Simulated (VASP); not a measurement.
# CrGa7N8 (a cell with a defect) in VASP: further runs

The runs below take CrGa7N8 (a cell with a defect) through single point, with LDA+U.

Everything below comes from runs of VASP 6.6.1. Logs are shortened: lines on timing, memory, paths and dates and some standing lists are left out, and cuts for length are marked.

## Step 1: The cell of the first run

The cell holds a defect, 16 atoms: a = 3.985 Å, b = 7.970 Å, c = 3.985 Å, α = 90.00°, β = 90.00°, γ = 90.00°.

## Step 2: Single point, LDA+U, collinear spin, ferromagnetic start

The input, INCAR:

```
  PREC = Accurate
  ENCUT = 520
  EDIFF = 1E-6
  ISMEAR = -1
  SIGMA = 0.01
  LREAL = F
  LASPH = T
  NELM = 200
  ALGO = Normal
  ISIF = 2
  LWAVE = F
  LCHARG = F
  ISPIN = 2
  MAGMOM = 0 0 0 0 0 0 0 0 0 0 0 0 0 0 0 3
  LORBIT = 11
  LMAXMIX = 4
  LDAU = T
  LDAUTYPE = 2
  LDAUL = -1 -1 2
  LDAUU = 0 0 3.7
  LDAUJ = 0 0 0
  LDAUPRINT = 1
  NBANDS = 90
  GGA_COMPAT = F
```

The input, KPOINTS:

```
Automatic mesh
0
Gamma
  2 1 2
```

The input, POSCAR:

```
CrGa7N8
1.0
    3.9850000000      0.0000000000      0.0000000000
    0.0000000000      7.9700000000      0.0000000000
    0.0000000000      0.0000000000      3.9850000000
Ga N Cr
7 8 1
Direct
    0.5000000000      0.0000000000      0.0000000000
    0.5000000000      0.5000000000      0.0000000000
    0.5000000000      0.2500000000      0.5000000000
    0.5000000000      0.7500000000      0.5000000000
    0.0000000000      0.0000000000      0.5000000000
    0.0000000000      0.5000000000      0.5000000000
    0.0000000000      0.2500000000      0.0000000000
    0.0000000000      0.0000000000      0.0000000000
    0.0000000000      0.5000000000      0.0000000000
    0.0000000000      0.2500000000      0.5000000000
    0.0000000000      0.7500000000      0.5000000000
    0.5000000000      0.0000000000      0.5000000000
    0.5000000000      0.5000000000      0.5000000000
    0.5000000000      0.2500000000      0.0000000000
    0.5000000000      0.7500000000      0.0000000000
    0.0000000000      0.7500000000      0.0000000000
```

Potentials or basis: VASP PAW LDA potentials, release 64 (Ga_d, N, Cr_pv).

Started as:

```console
$ cat potpaw_LDA.64/Ga_d/POTCAR potpaw_LDA.64/N/POTCAR potpaw_LDA.64/Cr_pv/POTCAR > POTCAR
$ mpirun -np 1 vasp_std > vasp.out
```

OUTCAR:

```text
PREC = Accurate
   ENCUT = 520
   EDIFF = 1E-6
   ISMEAR = -1
   LREAL = F
   LASPH = T
   NELM = 200
   ISIF = 2
   ISPIN = 2
   LORBIT = 11

 ion  position               nearest neighbor table
   1  0.500  0.000  0.000-   8 1.99  12 1.99  14 1.99  15 1.99  12 1.99   8 1.99   5 2.82   7 2.82
                            16 2.82   3 2.82   4 2.82   5 2.82   3 2.82   5 2.82   7 2.82   4 2.82
   2  0.500  0.500  0.000-   9 1.99  13 1.99  14 1.99  15 1.99  13 1.99   9 1.99   6 2.82   7 2.82
                            16 2.82   3 2.82   4 2.82   6 2.82   3 2.82   6 2.82   7 2.82   4 2.82
   3  0.500  0.250  0.500-  10 1.99  12 1.99  13 1.99  14 1.99  14 1.99  10 1.99   2 2.82   5 2.82
                             6 2.82   1 2.82   2 2.82   7 2.82   7 2.82   5 2.82   6 2.82   7 2.82
   4  0.500  0.750  0.500-  11 1.99  12 1.99  13 1.99  15 1.99  15 1.99  11 1.99   5 2.82   6 2.82
                            16 2.82   1 2.82   2 2.82   1 2.82  16 2.82   5 2.82   6 2.82   2 2.82
   5  0.000  0.000  0.500-   8 1.99  10 1.99  11 1.99  12 1.99   8 1.99  12 1.99   4 2.82   7 2.82
                            16 2.82   1 2.82   7 2.82   1 2.82  16 2.82   1 2.82   3 2.82   4 2.82
   6  0.000  0.500  0.500-   9 1.99  10 1.99  11 1.99  13 1.99   9 1.99  13 1.99   4 2.82   7 2.82
                            16 2.82   2 2.82   7 2.82   2 2.82  16 2.82   2 2.82   3 2.82   4 2.82
   7  0.000  0.250  0.000-   8 1.99   9 1.99  10 1.99  14 1.99  10 1.99  14 1.99   2 2.82   3 2.82
                             5 2.82   3 2.82   5 2.82   6 2.82   6 2.82   1 2.82   2 2.82   3 2.82
   8  0.000  0.000  0.000-   1 1.99   5 1.99   7 1.99  16 1.99   5 1.99   1 1.99
   9  0.000  0.500  0.000-   2 1.99   6 1.99   7 1.99  16 1.99   6 1.99   2 1.99
  10  0.000  0.250  0.500-   3 1.99   5 1.99   6 1.99   7 1.99   7 1.99   3 1.99
  11  0.000  0.750  0.500-   4 1.99   5 1.99   6 1.99  16 1.99  16 1.99   4 1.99
  12  0.500  0.000  0.500-   1 1.99   3 1.99   4 1.99   5 1.99   1 1.99   5 1.99
  13  0.500  0.500  0.500-   2 1.99   3 1.99   4 1.99   6 1.99   2 1.99   6 1.99
  14  0.500  0.250  0.000-   1 1.99   2 1.99   3 1.99   7 1.99   3 1.99   7 1.99
  15  0.500  0.750  0.000-   1 1.99   2 1.99   4 1.99  16 1.99   4 1.99  16 1.99
  16  0.000  0.750  0.000-   8 1.99   9 1.99  11 1.99  15 1.99  11 1.99  15 1.99   2 2.82   4 2.82
                             5 2.82   4 2.82   5 2.82   6 2.82   6 2.82   1 2.82   2 2.82   4 2.82

  LATTYP: Found a simple tetragonal cell.
 ALAT       =     3.9850000000
 C/A-ratio  =     2.0000000000

  Lattice vectors:

 A1 = (  -3.9850000000,   0.0000000000,   0.0000000000)
 A2 = (   0.0000000000,   0.0000000000,   3.9850000000)
 A3 = (   0.0000000000,   7.9700000000,   0.0000000000)

Analysis of symmetry for initial positions (statically):
=====================================================================
 Subroutine PRICEL returns:
 Original cell was already a primitive cell.

 Routine SETGRP: Setting up the symmetry group for a
 simple tetragonal supercell.

 Subroutine GETGRP returns: Found 16 space group operations
 (whereof  8 operations were pure point group operations)
 out of a pool of 16 trial point group operations.

The static configuration has the point symmetry C_4v.
 The point group associated with its full space group is D_4h.

Analysis of symmetry for dynamics (positions and initial velocities):
=====================================================================
 Subroutine PRICEL returns:
 Original cell was already a primitive cell.

 Routine SETGRP: Setting up the symmetry group for a
 simple tetragonal supercell.

 Subroutine GETGRP returns: Found 16 space group operations
 (whereof  8 operations were pure point group operations)
 out of a pool of 16 trial point group operations.

The dynamic configuration has the point symmetry C_4v.
 The point group associated with its full space group is D_4h.

Analysis of structural, dynamic, and magnetic symmetry:
=====================================================================
 Subroutine PRICEL returns:
 Original cell was already a primitive cell.

 Routine SETGRP: Setting up the symmetry group for a
 simple tetragonal supercell.

 Subroutine GETGRP returns: Found 16 space group operations
[... 148 lines left out ...]
 maximum number of plane-waves:      3429
 NGX is ok and might be reduce to    30
   NGX = 15   NGY = 29   NGZ = 15

atom =  16  type =  3  l = 2

 onsite density matrix

spin component  1

  0.9458 -0.0000 -0.0000 -0.0000  0.0000
 -0.0000  0.9458 -0.0000  0.0000  0.0000
 -0.0000 -0.0000  0.3206  0.0000  0.0336
 -0.0000  0.0000  0.0000  0.9496  0.0000
  0.0000  0.0000  0.0336  0.0000  0.3595

spin component  2

  0.0705 -0.0000  0.0000  0.0000  0.0000
 -0.0000  0.0705 -0.0000  0.0000 -0.0000
  0.0000 -0.0000  0.2655  0.0000  0.0146
  0.0000  0.0000  0.0000  0.0689 -0.0000
  0.0000 -0.0000  0.0146 -0.0000  0.2824

 occupancies and eigenvectors

  o =  0.0689  v =  0.0000  0.0000  0.0000  0.0000  0.0000  0.0000  0.0000  0.0000 -1.0000  0.0000      0.0000  0.0000  0.0000  0.0000  0.0000  0.0000  0.0000  0.0000  0.0000  0.0000
  o =  0.0705  v =  0.0000  0.0000  0.0000  0.0000  0.0000  1.0000  0.0000  0.0000  0.0000  0.0000      0.0000  0.0000  0.0000  0.0000  0.0000  0.0000  0.0000  0.0000  0.0000  0.0000
  o =  0.0705  v =  0.0000  0.0000  0.0000  0.0000  0.0000  0.0000  1.0000 -0.0000  0.0000  0.0000      0.0000  0.0000  0.0000  0.0000  0.0000  0.0000  0.0000  0.0000  0.0000  0.0000
  o =  0.2571  v =  0.0000  0.0000  0.0000  0.0000  0.0000  0.0000  0.0000  0.8660 -0.0000 -0.5000      0.0000  0.0000  0.0000  0.0000  0.0000  0.0000  0.0000  0.0000  0.0000  0.0000
  o =  0.2908  v =  0.0000  0.0000  0.0000  0.0000  0.0000  0.0000  0.0000 -0.5000 -0.0000 -0.8660      0.0000  0.0000  0.0000  0.0000  0.0000  0.0000  0.0000  0.0000  0.0000  0.0000
  o =  0.3012  v =  0.0000  0.0000 -0.8660  0.0000  0.5000  0.0000  0.0000  0.0000  0.0000  0.0000      0.0000  0.0000  0.0000  0.0000  0.0000  0.0000  0.0000  0.0000  0.0000  0.0000
  o =  0.3789  v =  0.0000  0.0000  0.5000 -0.0000  0.8660  0.0000  0.0000  0.0000  0.0000  0.0000      0.0000  0.0000  0.0000  0.0000  0.0000  0.0000  0.0000  0.0000  0.0000  0.0000
  o =  0.9458  v =  1.0000  0.0000  0.0000  0.0000  0.0000  0.0000  0.0000  0.0000  0.0000  0.0000      0.0000  0.0000  0.0000  0.0000  0.0000  0.0000  0.0000  0.0000  0.0000  0.0000
  o =  0.9458  v =  0.0000 -1.0000  0.0000  0.0000  0.0000  0.0000  0.0000  0.0000  0.0000  0.0000      0.0000  0.0000  0.0000  0.0000  0.0000  0.0000  0.0000  0.0000  0.0000  0.0000
  o =  0.9496  v =  0.0000  0.0000  0.0000  1.0000  0.0000  0.0000  0.0000  0.0000  0.0000  0.0000      0.0000  0.0000  0.0000  0.0000  0.0000  0.0000  0.0000  0.0000  0.0000  0.0000

 number of electron     142.9999980 magnetization       3.0006374

 Free energy of the ion-electron system (eV)
  ---------------------------------------------------
  ext. energy  EPLUGINS =         0.00000000
  ---------------------------------------------------
  free energy    TOTEN  =      -105.27824223 eV

  energy without entropy =     -105.27824223  energy(sigma->0) =     -105.27824223

 E-fermi :  11.1897     XC(G=0): -14.5017

 val. band max:       10.7926419999   @ k =   0.5000   0.0000   0.5000
 cond. band min:      11.4610348057   @ k =   0.0000   0.0000   0.0000
 fundamental gap:      0.6683928058
 Fermi energy:        11.1897483632

 spin component 1

 k-point     1 :       0.0000    0.0000    0.0000
  band No.  band energies     occupation
      1     -33.1558      1.00000
      2     -33.1557      1.00000
      3     -33.0881      1.00000
      4      -8.7233      1.00000
      5      -7.1629      1.00000
      6      -6.9448      1.00000
[... 247 lines left out ...]
     82      17.9231      0.00000
     83      17.9231      0.00000
 Fermi energy:        11.1897483632

 spin component 2

 k-point     1 :       0.0000    0.0000    0.0000
  band No.  band energies     occupation
      1     -30.5655      1.00000
      2     -30.5655      1.00000
      3     -30.4773      1.00000
      4      -8.6968      1.00000
      5      -7.1373      1.00000
      6      -6.9064      1.00000
[... 247 lines left out ...]
     82      17.9841      0.00000
     83      18.0850      0.00000
 [bands above 83 left out]

------------------------ aborting loop because EDIFF is reached ----------------------------------------

  FORCE on cell =-STRESS in cart. coord.  units (eV):
  Direction    XX          YY          ZZ          XY          YZ          ZX
  --------------------------------------------------------------------------------------
  -------------------------------------------------------------------------------------
  Total       42.0154692     41.6099406     42.0154692      0.0000000      0.0000000      0.0000000
  in kB      531.8691831    526.7356415    531.8691831      0.0000000      0.0000000      0.0000000
  external PRESSURE =     530.1580026 kB  Pullay stress =       0.0000000 kB

 VOLUME and BASIS-vectors are now :
 -----------------------------------------------------------------------------
  energy-cutoff  :      520.00
  volume of cell :      126.57
      direct lattice vectors                 reciprocal lattice vectors
     3.985000000  0.000000000  0.000000000     0.250941029  0.000000000  0.000000000
     0.000000000  7.970000000  0.000000000     0.000000000  0.125470514  0.000000000
     0.000000000  0.000000000  3.985000000     0.000000000  0.000000000  0.250941029

 POSITION                                       TOTAL-FORCE (eV/Angst)
 -----------------------------------------------------------------------------------
      1.99250      0.00000      0.00000         0.000000     -0.267538      0.000000
      1.99250      3.98500      0.00000        -0.000000      0.267538     -0.000000
      1.99250      1.99250      1.99250         0.000000     -0.000000      0.000000
      1.99250      5.97750      1.99250         0.000000     -0.000000     -0.000000
      0.00000      0.00000      1.99250         0.000000     -0.267538     -0.000000
      0.00000      3.98500      1.99250         0.000000      0.267538     -0.000000
[... 8 lines left out ...]
      1.99250      5.97750      0.00000         0.000000     -0.000000      0.000000
      0.00000      5.97750      0.00000         0.000000     -0.000000     -0.000000
 -----------------------------------------------------------------------------------
    total drift:                                0.000000     -0.000000      0.000000

  FREE ENERGIE OF THE ION-ELECTRON SYSTEM (eV)
  ---------------------------------------------------
  free  energy   TOTEN  =      -105.2782422255 eV

  energy  without entropy=     -105.2782422255  energy(sigma->0) =     -105.27824223

 total charge

# of ion       s       p       d       tot
------------------------------------------
    1        0.753   0.930  10.370  12.054
    2        0.753   0.930  10.370  12.054
    3        0.757   0.931  10.366  12.055
    4        0.752   0.929  10.372  12.053
    5        0.753   0.930  10.370  12.054
    6        0.753   0.930  10.370  12.054
[... 8 lines left out ...]
   15        1.206   2.658   0.000   3.864
   16        0.333   6.505   4.241  11.080
--------------------------------------------------
tot         15.314  34.215  76.803 126.332

 magnetization (x)

# of ion       s       p       d       tot
------------------------------------------
    1        0.004   0.003   0.004   0.011
    2        0.004   0.003   0.004   0.011
    3        0.000  -0.001   0.001   0.000
    4        0.009   0.006   0.006   0.020
    5        0.004   0.003   0.004   0.011
    6        0.004   0.003   0.004   0.011
[... 8 lines left out ...]
   15       -0.006   0.016   0.000   0.011
   16        0.011   0.024   2.756   2.792
--------------------------------------------------
tot          0.019   0.079   2.777   2.875
```

Wall time 5.3 min (1 thread of Intel Xeon 8259CL, shared host); peak memory 0.23 GiB.

Results:

```yaml
Free_energy: -105.2782 eV
Pressure: 53.0 GPa
Largest_force: 0.268 eV/Å
Band_gap_on_the_k_mesh: 0.67 eV
Net_moment: 3.00 μB per cell
Site_moments: Ga +0.01, +0.00, +0.02, -0.01; N -0.00, +0.01; Cr +2.79 μB
Valence_electrons_inside_the_program's_atomic_spheres: Ga 12.05, 12.06; N 3.85, 3.86; Cr 11.08
```

Forces in eV/Å, atoms in the order of the input:
```
Ga   0.000 -0.268  0.000
Ga   0.000  0.268  0.000
Ga   0.000  0.000  0.000
Ga   0.000  0.000  0.000
Ga   0.000 -0.268  0.000
Ga   0.000  0.268  0.000
Ga   0.000  0.000  0.000
N    0.000  0.147  0.000
N    0.000 -0.147  0.000
N    0.000  0.000  0.000
N    0.000  0.000  0.000
N    0.000  0.142  0.000
N    0.000 -0.142  0.000
N    0.000  0.000  0.000
N    0.000  0.000  0.000
Cr   0.000  0.000  0.000
```

Eigenvalues of the final occupation matrices:
| site | spin | trace | eigenvalues |
| --- | --- | --- | --- |
| site 16 d | 1 | 3.52 | 0.30 0.38 0.95 0.95 0.95 |
| site 16 d | 2 | 0.76 | 0.07 0.07 0.07 0.26 0.29 |

Caveat: the k points lie up to 0.79 Å⁻¹ apart; only a ferromagnetic start was run, and an antiferromagnetic order may lie lower in energy.

## Step 3: Single point, LDA+U, collinear spin

The input, INCAR:

```
PREC = Accurate
ENCUT = 520
EDIFF = 1E-6
ISMEAR = -1
SIGMA = 0.01
LREAL = False
LASPH = True
NELM = 200
ALGO = Normal
ISIF = 2
LWAVE = False
LCHARG = False
ISPIN = 2
MAGMOM = 0.01 0.01 0 0.01 0.01 0.01 0 0 0 0 0.02 0.01 0.01 0 0.02 2.59
LORBIT = 11
LMAXMIX = 4
LDAU = True
LDAUTYPE = 2
LDAUL = -1 -1 2
LDAUU = 0 0 3.7
LDAUJ = 0 0 0
LDAUPRINT = 1
GGA = CA
NBANDS = 90
ISYM = 0
GGA_COMPAT = False
```

KPOINTS is that of step 2.

POSCAR is that of step 2.

Potentials or basis: VASP PAW LDA potentials, release 64 (Ga_d, N, Cr_pv).

Started as:

```console
$ cat potpaw_LDA.64/Ga_d/POTCAR potpaw_LDA.64/N/POTCAR potpaw_LDA.64/Cr_pv/POTCAR > POTCAR
$ mpirun -np 1 vasp_std > vasp.out
```

Run time: 6.2 min. Hardware: 1 thread of Intel Xeon 8259CL, shared host; peak memory 0.24 GiB.

It converged, with:

* Free energy: -105.2782 eV
* Pressure: 53.0 GPa
* Largest force: 0.269 eV/Å
* Band gap on the k mesh: 0.67 eV
* Net moment: 3.00 μB per cell
* Site moments: Ga +0.01, +0.00, +0.02, -0.01; N -0.00, +0.01; Cr +2.79 μB
* Valence electrons inside the program's atomic spheres: Ga 12.05, 12.06; N 3.85, 3.86; Cr 11.08

Forces on the atoms (eV/Å):
```
Ga   0.000 -0.269  0.000
Ga   0.000  0.269  0.000
Ga   0.000  0.000  0.000
Ga   0.000  0.000  0.000
Ga   0.000 -0.269  0.000
Ga   0.000  0.269  0.000
Ga   0.000  0.000  0.000
N    0.000  0.151  0.000
N    0.000 -0.151  0.000
N    0.000  0.000  0.000
N    0.000  0.000  0.000
N    0.000  0.144  0.000
N    0.000 -0.144  0.000
N    0.000  0.000  0.000
N    0.000  0.000  0.000
Cr   0.000  0.000  0.000
```

Stress tensor (GPa, compression positive):
```
53.14  0.00  0.00
 0.00 52.63  0.00
 0.00  0.00 53.14
```

Levels at points of the mesh, in eV from the valence-band top:
Spin up:
```tsv
k point	band 70	band 71	band 72	band 73	band 74	band 75	band 76	band 77
(0.00, 0.00, 0.00)	-1.78	-1.18	-1.07	-1.07	0.67	0.74	1.52	1.70
(0.50, 0.00, 0.00)	-1.09	-0.96	-0.88	-0.86	1.87	3.73	4.09	5.65
(0.00, 0.00, 0.50)	-1.09	-0.96	-0.88	-0.86	1.87	3.73	4.09	5.65
(0.50, 0.00, 0.50)	-0.64	-0.02	0.00	0.00	3.73	3.98	4.88	5.04
```
Spin down:
```csv
k point,band 67,band 68,band 69,band 70,band 71,band 72,band 73,band 74
"(0.00, 0.00, 0.00)",-2.25,-1.16,-1.01,-1.01,0.95,0.96,1.67,2.16
"(0.50, 0.00, 0.00)",-2.04,-0.93,-0.85,-0.83,2.56,3.54,3.58,3.61
"(0.00, 0.00, 0.50)",-2.04,-0.93,-0.85,-0.83,2.56,3.54,3.58,3.61
"(0.50, 0.00, 0.50)",-0.82,-0.64,-0.64,-0.59,3.87,3.87,3.91,4.91
```

Eigenvalues of the final occupation matrices:
```
     site  spin  trace               eigenvalues
site 16 d     1   3.52  0.30 0.38 0.95 0.95 0.95
site 16 d     2   0.76  0.07 0.07 0.07 0.26 0.29
```

Caveat: the k points lie up to 0.79 Å⁻¹ apart.
